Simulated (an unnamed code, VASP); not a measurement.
# Two plane-wave programs on Sc3AlP

```
Sc Al P
1.0
     5.00790    0.00000    0.00000
     0.00000    5.00790    0.00000
     0.00000    0.00000    5.00790
Sc Al P
3 1 1
Direct
  0.50000 0.00000 0.00000
  0.00000 0.50000 0.00000
  0.00000 0.00000 0.50000
  0.00000 0.00000 0.00000
  0.50000 0.50000 0.50000
```

Change from the starting cell: species swapped into the KTaO3 type (Pm-3m, No. 221).

Alike in both runs: functional PBE; k mesh 8 × 8 × 8; occupations gaussian, width 0.1 eV; no spin polarisation.

The unnamed code relaxed the structure, and its values are those at the end. VASP's run is a single point on that final structure, the one shown.

```csv
,VASP,unnamed code
version,VASP 6.6.1,unnamed code
potentials or method,"VASP PAW PBE potentials, release 64 (Sc_sv, Al, P)","scalar-relativistic, plane waves, PAW"
plane-wave cutoff (eV),520,420
valence electrons in the cell,41,41
```

VASP gave:

* gap on the k mesh at the Fermi level (eV): none
* pressure (GPa): 0.1

Task: Estimate the unnamed code's values.

Result: gap on the k mesh at the Fermi level (eV): none; pressure (GPa): 0.0.

A gap of «none» marks a metal or a gap that the smearing closes. With one functional, cell and mesh, what is left measures potentials, basis and numerics.

Run times:

- unnamed code: 36 s of wall time on 1 thread of an Intel Xeon Platinum 8259CL (Skylake/Cascade Lake), started by `dft run input.yaml --threads 1 --pin off --max-ram 2560MiB --backend cpu --events-out ev --progress --plain --runs-dir out`.

Each time is that of a single run on a shared host, so it is rough. The unnamed code's time covers its whole relaxation, of 4 steps. The unnamed code was a development build. These times show the scale of the cost.
